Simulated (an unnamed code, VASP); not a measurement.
**One calculation of SiO2, two programs**

The input INCAR:

```
SYSTEM = SiO2
PREC = Accurate
ENCUT = 520
EDIFF = 1E-8
ISMEAR = -1
SIGMA = 0.02
LREAL = Auto
LASPH = .True.
NELM = 80
ALGO = Normal
ISIF = 2
LWAVE = .False.
LCHARG = .False.
GGA = PE
LEFG = .True.
NBANDS = 63
```

KPOINTS

```
Automatic mesh
0
Gamma
  4 4 4
  0 0 0
```

Contents of POSCAR:

```
SiO2
1.0
   -4.4584913300      4.4584913300      4.4584913300
    4.4584913300     -4.4584913300      4.4584913300
    4.4584913300      4.4584913300     -4.4584913300
Si O
6 12
Direct
    0.5000000000      0.7500000000      0.2500000000
    0.7500000000      0.5000000000      0.2500000000
    0.2500000000      0.7500000000      0.5000000000
    0.2500000000      0.5000000000      0.7500000000
    0.5000000000      0.2500000000      0.7500000000
    0.7500000000      0.2500000000      0.5000000000
    0.6787950240      0.3863486126      0.0000000000
    0.2924464113      0.6136513874      0.6136513874
    0.6787950240      0.0000000000      0.3863486126
    0.3863486126      0.6787950240      0.0000000000
    0.0000000000      0.6787950240      0.3863486126
    0.6136513874      0.2924464113      0.6136513874
    0.6136513874      0.6136513874      0.2924464113
    0.0000000000      0.3863486126      0.6787950240
    0.3863486126      0.0168218338      0.6956168577
    0.3212049760      0.3212049760      0.7075535887
    0.7075535887      0.3212049760      0.3212049760
    0.3212049760      0.7075535887      0.3212049760
```

Input for the unnamed code:

```yaml
crystal:
  lattice:
    - [-4.45849133, 4.45849133, 4.45849133]
    - [4.45849133, -4.45849133, 4.45849133]
    - [4.45849133, 4.45849133, -4.45849133]
  atoms:
    - { symbol: Si, position: [0.5, 0.75, 0.25] }
    - { symbol: Si, position: [0.75, 0.5, 0.25] }
    - { symbol: Si, position: [0.25, 0.75, 0.5] }
    - { symbol: Si, position: [0.25, 0.5, 0.75] }
    - { symbol: Si, position: [0.5, 0.25, 0.75] }
    - { symbol: Si, position: [0.75, 0.25, 0.5] }
    - { symbol: O, position: [0.678795024, 0.3863486126, 0.0] }
    - { symbol: O, position: [0.2924464113, 0.6136513874, 0.6136513874] }
    - { symbol: O, position: [0.678795024, 0.0, 0.3863486126] }
    - { symbol: O, position: [0.3863486126, 0.678795024, 0.0] }
    - { symbol: O, position: [0.0, 0.678795024, 0.3863486126] }
    - { symbol: O, position: [0.6136513874, 0.2924464113, 0.6136513874] }
    - { symbol: O, position: [0.6136513874, 0.6136513874, 0.2924464113] }
    - { symbol: O, position: [0.0, 0.3863486126, 0.678795024] }
    - { symbol: O, position: [0.3863486126, 0.0168218338, 0.6956168577] }
    - { symbol: O, position: [0.321204976, 0.321204976, 0.7075535887] }
    - { symbol: O, position: [0.7075535887, 0.321204976, 0.321204976] }
    - { symbol: O, position: [0.321204976, 0.7075535887, 0.321204976] }
kpoints:
  mp_grid: { grid: [4, 4, 4] }
scf:
  occupations: { method: fermi_dirac, width: 0.02 }
hamiltonian:
  xc: pbe
  pseudopotentials: { kind: paw, frozen_core: stored }
output:
  forces: true
  stress: true
  populations: true
  efg: { quadrupole_moments_barn: { O: -0.02558 } }
  write_density: true
  write_potential: true
  elf: true
  volumetric_format: npy
```

Alike in both runs: task electric field gradients; functional PBE; k mesh 4 × 4 × 4; occupations fermi-dirac, width 0.02 eV; no spin polarisation.

|  | VASP | unnamed code |
| --- | --- | --- |
| version | VASP 6.6.1 | unnamed code |
| potentials or method | VASP PAW PBE potentials, release 64 (Si, O) | plane-wave PAW, scalar-relativistic |
| plane-wave cutoff (eV) | 520 | 420 |
| valence electrons in the cell | 96 | 96 |

VASP gave:

```
gap on the k mesh at the Fermi level (eV)                     : 5.52
pressure (GPa)                                                : -0.4
traceless stress, the component that is largest in VASP (GPa) : -0.96
rms of the force components (eV/Å)                            : 0.911
size of Vzz on the site where it differs most (V/Å²)          : 98.7
```

Which values does the unnamed code return?

gap on the k mesh at the Fermi level (eV): 5.53; pressure (GPa): -0.4; traceless stress, the component that is largest in VASP (GPa): -0.95; rms of the force components (eV/Å): 0.899; size of Vzz on the site where it differs most (V/Å²): 106.3.

Atom by atom the forces differ by 0.013 eV/Å (rms over components). The functional is the same, so the differences come from potentials, cutoffs and numerics. The unnamed code's warnings: xc potential rough in thin density.

Run times:

|  | unnamed code | VASP |
| --- | --- | --- |
| wall time | 51 s | not given |
| run on | 1 thread | 1 core |
| processor | AMD EPYC 9R14 (Zen 4) | virtual AMD Turin |
| launch command | `dft run input.yaml --threads 1 --pin off --max-ram 3072MiB --backend cpu --events-out ev --progress --plain --runs-dir out` | `mpirun -np 1 vasp_std > vasp.out` |

Each run was timed once on a host shared with other jobs, which can slow it. A time includes anything else that the run computed. The unnamed code was a development build.
